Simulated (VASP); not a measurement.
# Mn (P6/mmm) in VASP: notebook

The runs below take Mn through single point, relaxation of cell and atoms, with PBE.

Everything below comes from runs of VASP 6.6.1. Logs are shortened: lines on timing, memory, paths and dates and some standing lists are left out, and cuts for length are marked.

**1. The cell of the first run**

The structure is hexagonal, space group P6/mmm (No. 191). The conventional cell has a = 4.057 Å, b = 4.057 Å, c = 2.544 Å, α = 90.00°, β = 90.00°, γ = 120.00°. Mn (site symmetry 6/mmm) has 14 Mn at 2.54 to 2.67 Å within 3.4 Å. Mn (site symmetry -6m2) has 11 Mn at 2.34 to 2.67 Å within 3.1 Å.

This isn't the form of Mn at room conditions, which is a 58-atom cubic cell.

**2. Single point, PBE (12.09 Å³/atom)**

The input, INCAR:

```
SYSTEM = Mn
PREC = Accurate ; ENCUT = 520
EDIFF = 1E-6 ; ISMEAR = -1
SIGMA = 0.1 ; LREAL = .FALSE.
LASPH = .TRUE. ; NELM = 80
ALGO = Normal ; ISIF = 2
LWAVE = .FALSE. ; LCHARG = .TRUE.
GGA = PE ; LELF = .TRUE.
LVHAR = .TRUE. ; NBANDS = 26
```

The input, KPOINTS:

```
regular mesh
0
G
  12 12 17
  0 0 0
```

The input, POSCAR:

```
Mn
1.0
    4.0565780319      0.0000000000      0.0000000000
   -2.0282890159      3.5130996281      0.0000000000
    0.0000000000      0.0000000000      2.5443039844
Mn
3
Direct
    0.0000000000      0.0000000000      0.0000000000
    0.3333333333      0.6666666667      0.5000000000
    0.6666666667      0.3333333333      0.5000000000
```

Potentials or basis: VASP PAW PBE potentials, release 64 (Mn_pv).

The run is started by

```bash
cat potpaw_PBE.64/Mn_pv/POTCAR > POTCAR
mpirun -np 1 vasp_std > vasp.out
```

OUTCAR:

```text
SYSTEM = Mn
   PREC = Accurate
   ENCUT = 520
   EDIFF = 1E-6
   ISMEAR = -1
   LREAL = .FALSE.
   LASPH = .TRUE.
   NELM = 80
   ISIF = 2
   GGA = PE

 ion  position               nearest neighbor table
   1  0.000  0.000  0.000-   2 2.67   3 2.67   2 2.67   3 2.67   3 2.67   3 2.67   2 2.67   2 2.67
                             3 2.67   3 2.67   2 2.67   2 2.67
   2  0.333  0.667  0.500-   3 2.34   3 2.34   3 2.34   1 2.67   1 2.67   1 2.67   1 2.67   1 2.67
                             1 2.67
   3  0.667  0.333  0.500-   2 2.34   2 2.34   2 2.34   1 2.67   1 2.67   1 2.67   1 2.67   1 2.67
                             1 2.67

  LATTYP: Found a hexagonal cell.
 ALAT       =     4.0565780319
 C/A-ratio  =     0.6272044971

  Lattice vectors:

 A1 = (   4.0565780319,   0.0000000000,   0.0000000000)
 A2 = (  -2.0282890159,   3.5130996281,   0.0000000000)
 A3 = (   0.0000000000,   0.0000000000,   2.5443039844)

Analysis of symmetry for initial positions (statically):
=====================================================================
 Subroutine PRICEL returns:
 Original cell was already a primitive cell.

 Routine SETGRP: Setting up the symmetry group for a
 hexagonal supercell.

 Subroutine GETGRP returns: Found 24 space group operations
 (whereof 24 operations were pure point group operations)
 out of a pool of 24 trial point group operations.

The static configuration has the point symmetry D_6h.

Analysis of symmetry for dynamics (positions and initial velocities):
=====================================================================
 Subroutine PRICEL returns:
 Original cell was already a primitive cell.

 Routine SETGRP: Setting up the symmetry group for a
 hexagonal supercell.

 Subroutine GETGRP returns: Found 24 space group operations
 (whereof 24 operations were pure point group operations)
 out of a pool of 24 trial point group operations.

The dynamic configuration has the point symmetry D_6h.

 Subroutine INISYM returns: Found 24 space group operations
 (whereof 24 operations are pure point group operations),
 and found     1 'primitive' translations

----------------------------------------------------------------------------------------

                                     Primitive cell

  volume of cell :      36.2593

  direct lattice vectors                    reciprocal lattice vectors
[... 86 lines left out ...]
   LASPH  =      T    aspherical Exc in radial PAW
   ENCUT  =  520.0 eV  38.22 Ry    6.18 a.u.   7.54  7.54  4.73*2*pi/ulx,y,z
   NELM   =     80;   NELMIN=  2; NELMDL= -5     # of ELM steps
   EDIFF  = 0.1E-05   stopping-criterion for ELM
   LREAL  =      F    real-space projection
   EDIFFG = 0.1E-04   stopping-criterion for IOM
   NSW    =      0    number of steps for IOM
   IBRION =     -1    ionic relax: 0-MD 1-quasi-New 2-CG
   NFREE  =      0    steps in history (QN), initial steepest desc. (CG)
   ISIF   =      2    stress and relaxation
   ISYM   =      2    0-nonsym 1-usesym 2-fastsym
   POTIM  = 0.5000    time-step for ionic-motion
   TEBEG  =    0.0;   TEEND  =   0.0 temperature during run
   PSTRESS=    0.0 pullay stress
   NELECT =      39.0000    total number of electrons
   NUPDOWN=      -1.0000    fix difference up-down
   EMIN   =  10.00;   EMAX   =-10.00  energy-range for DOS
   EFERMI =   0.00;   METHOD = LEGACY
   ISMEAR =    -1;   SIGMA  =   0.10  broadening in eV -4-tet -1-fermi 0-gaus
   EFERMI_NEDOS =   21; number of points for ismear=-14 and -15
   IALGO  =     38    algorithm
   IMIX   =      4    mixing-type and parameters
     AMIX     =   0.40;   BMIX     =  1.00
     AMIX_MAG =   1.60;   BMIX_MAG =  1.00
  volume/ion in A,a.u.               =      12.09        81.56
  Fermi-wavevector in a.u.,A,eV,Ry     =   1.677348  3.169729 38.279957  2.813498
  Thomas-Fermi vector in A             =   2.761630
   LORBIT       =      0    0 simple, 1 ext, 2 COOP (PROOUT), +10 PAW based schemes
   GGA     = PE    functional components
   LHFCALC =     F    Hartree Fock is set to
   AEXX    =    0.0000 exact exchange contribution
   IVDW    =     0    specifies the selected vdW correction
   LEPSILON=     F    determine dielectric tensor
   LRPA    =     F    only Hartree local field effects (RPA)
 non-spin polarized calculation
  energy-cutoff  :      520.00
  volume of cell :       36.26
 maximum number of plane-waves:      1000
   NGX = 15   NGY = 15   NGZ =  9

 number of electron      39.0000070 magnetization

 Free energy of the ion-electron system (eV)
  ---------------------------------------------------
  ext. energy  EPLUGINS =         0.00000000
  ---------------------------------------------------
  free energy    TOTEN  =       -26.43686596 eV

  energy without entropy =      -26.29869462  energy(sigma->0) =      -26.36778029

 E-fermi :   8.8664     XC(G=0): -13.3099

 val. band max:        8.8663395242   @ k =   0.0000   0.0000   0.1176
 cond. band min:       8.8750149703   @ k =   0.2500   0.0000   0.1765
 fundamental gap:      0.0086754461
 Fermi energy:         8.8663557679

 k-point     1 :       0.0000    0.0000    0.0000
  band No.  band energies     occupation
      1     -39.2435      2.00000
      2     -39.2435      2.00000
      3     -39.0037      2.00000
      4     -39.0037      2.00000
      5     -38.9511      2.00000
      6     -38.8276      2.00000
[... 685 lines left out ...]
     25      10.3065      0.00000
     26      11.5987      0.00000

 [... further k-points ...]

------------------------ aborting loop because EDIFF is reached ----------------------------------------

  FORCE on cell =-STRESS in cart. coord.  units (eV):
  Direction    XX          YY          ZZ          XY          YZ          ZX
  --------------------------------------------------------------------------------------
  -------------------------------------------------------------------------------------
  Total       -5.5717796     -5.5717796     -5.1813089     -0.0000000      0.0000000      0.0000000
  in kB     -246.1983932   -246.1983932   -228.9447939     -0.0000000      0.0000000      0.0000000
  external PRESSURE =    -240.4471934 kB  Pullay stress =       0.0000000 kB

 VOLUME and BASIS-vectors are now :
 -----------------------------------------------------------------------------
  energy-cutoff  :      520.00
  volume of cell :       36.26
      direct lattice vectors                 reciprocal lattice vectors
     4.056578032  0.000000000  0.000000000     0.246513192  0.142324458  0.000000000
    -2.028289016  3.513099628  0.000000000     0.000000000  0.284648916  0.000000000
     0.000000000  0.000000000  2.544303984     0.000000000  0.000000000  0.393034797

 POSITION                                       TOTAL-FORCE (eV/Angst)
 -----------------------------------------------------------------------------------
      0.00000      0.00000      0.00000        -0.000000      0.000000      0.000000
     -0.00000      2.34207      1.27215         0.000000      0.000000      0.000000
      2.02829      1.17103      1.27215         0.000000     -0.000000      0.000000
 -----------------------------------------------------------------------------------
    total drift:                               -0.000000      0.000000      0.000000

  FREE ENERGIE OF THE ION-ELECTRON SYSTEM (eV)
  ---------------------------------------------------
  free  energy   TOTEN  =       -26.4368659649 eV

  energy  without entropy=      -26.2986946234  energy(sigma->0) =      -26.36778029
```

stdout:

```text
POSCAR found type information on POSCAR Mn
 POSCAR found :  1 types and       3 ions
 scaLAPACK will be used
 LDA part: xc-table for (Slater+PW92), standard interpolation
 POSCAR, INCAR and KPOINTS ok, starting setup
 FFT: planning ... GRIDC
 FFT: planning ... GRID_SOFT
 FFT: planning ... GRID
 WAVECAR not read
 entering main loop
```

Wall time 2.8 min (1 thread of Intel Xeon Platinum 8259CL at 2.50GHz (Skylake/Cascade Lake), shared host); peak memory 0.24 GiB.

Results:

| Quantity | Value |
| --- | --- |
| Free energy | -26.4369 eV |
| Pressure | -24.0 GPa |
| Band gap on the k mesh | zero (an odd number of electrons rules out a gap without spin polarisation) |

Stress tensor (GPa, compression positive):
```
-24.62   0.00   0.00
  0.00 -24.62   0.00
  0.00   0.00 -22.89
```

Caveat: the cell stands under tension; the run has no spin polarisation. Spin polarisation is off, so any magnetic state and its effect on volume and gap are missing.

**3. Relaxation of cell and atoms, PBE**

This run uses another cell than the first one, of 11.75 Å³/atom.

The input, INCAR:

```
SYSTEM = Mn
ALGO     = Normal         ! electronic algorithm
EDIFF    = 1E-7           ! SCF threshold, eV
EDIFFG   = -0.01          ! ionic threshold
ENCUT    = 600            ! plane-wave cutoff, eV
GGA      = PE             ! functional
IBRION   = 2              ! ionic algorithm
ISIF     = 3              ! what is computed and relaxed
ISMEAR   = -1             ! smearing method
LASPH    = .TRUE.         ! aspherical terms in the spheres
LCHARG   = .FALSE.        ! write CHGCAR
LREAL    = .FALSE.        ! projectors in reciprocal space
LWAVE    = .FALSE.        ! write WAVECAR
NELM     = 60             ! most SCF steps
NSW      = 80             ! ionic steps
PREC     = Accurate       ! precision mode
SIGMA    = 0.1            ! smearing width, eV
```

The input, KPOINTS:

```
k-points
0
G
  9 9 13
  0 0 0
```

The input, POSCAR:

```
Mn
1.0
    4.0493320461      0.0000000000      0.0000000000
   -2.0246660230      3.5068244202      0.0000000000
    0.0000000000      0.0000000000      2.4822405442
Mn
3
Direct
    0.0000000000      0.0000000000      0.0000000000
    0.3333333333      0.6666666667      0.5000000000
    0.6666666667      0.3333333333      0.5000000000
```

Potentials or basis: VASP PAW PBE potentials, release 64 (Mn_pv).

The run is started by

```bash
cat potpaw_PBE.64/Mn_pv/POTCAR > POTCAR
mpirun -np 1 vasp_std > vasp.out
```

It took 7.6 min on 1 thread of Intel Xeon Platinum 8259CL at 2.50GHz (Skylake/Cascade Lake), shared host; peak memory 0.2 GiB.

It converged, with:

| Quantity | Value |
| --- | --- |
| Free energy | -26.7587 eV |
| Relaxed volume | 10.79 Å³/atom |
| Relaxed cell | a = 3.906 Å, b = 3.906 Å, c = 2.449 Å, α = 90.00°, β = 90.00°, γ = 120.00° |
| Space group after relaxing (to 0.1 Å) | P6/mmm (No. 191) |
| Energy gained by relaxing | 67.0 meV/atom |
| Ionic steps | 9 |
| Pressure after relaxing | 0.0 GPa |
| Band gap on the k mesh | zero (an odd number of electrons rules out a gap without spin polarisation) |

The path:
| step | energy change (eV) | largest force (eV/Å) | pressure (GPa) | volume (Å³) |
| --- | --- | --- | --- | --- |
| 1 | 0.0000 | 0.0000 | -19.37 | 35.25 |
| 2 | 0.3021 | 0.0000 | 46.56 | 28.48 |
| 3 | -0.1972 | 0.0000 | -0.51 | 32.41 |
| 4 | -0.1975 | 0.0000 | 0.17 | 32.33 |
| 5 | -0.1974 | 0.0000 | 0.67 | 32.28 |
| 6 | -0.2008 | 0.0000 | 0.46 | 32.31 |
| 7 | -0.2008 | 0.0000 | 0.46 | 32.31 |
| 8 | -0.2008 | 0.0000 | -0.62 | 32.44 |
| 9 | -0.2009 | 0.0000 | 0.01 | 32.37 |

Final structure:
```xyz
3
Lattice="3.9063 0.0000 0.0000 -1.9532 3.3830 0.0000 0.0000 0.0000 2.4491" Properties=species:S:1:pos:R:3 pbc="T T T"
Mn    0.0000    0.0000    2.4491
Mn    0.0000    2.2553    1.2246
Mn    1.9532    1.1277    1.2246
```

Levels at points of the mesh, in eV from the Fermi level:
| k point | band 17 | band 18 | band 19 | band 20 | band 21 | band 22 | band 23 |
| --- | --- | --- | --- | --- | --- | --- | --- |
| (0.00, 0.00, 0.00) | -1.13 | -0.54 | -0.54 | -0.09 | -0.09 | 0.01 | 0.01 |

Caveat: the highest band is partly filled, so the run has too few bands; the run has no spin polarisation.
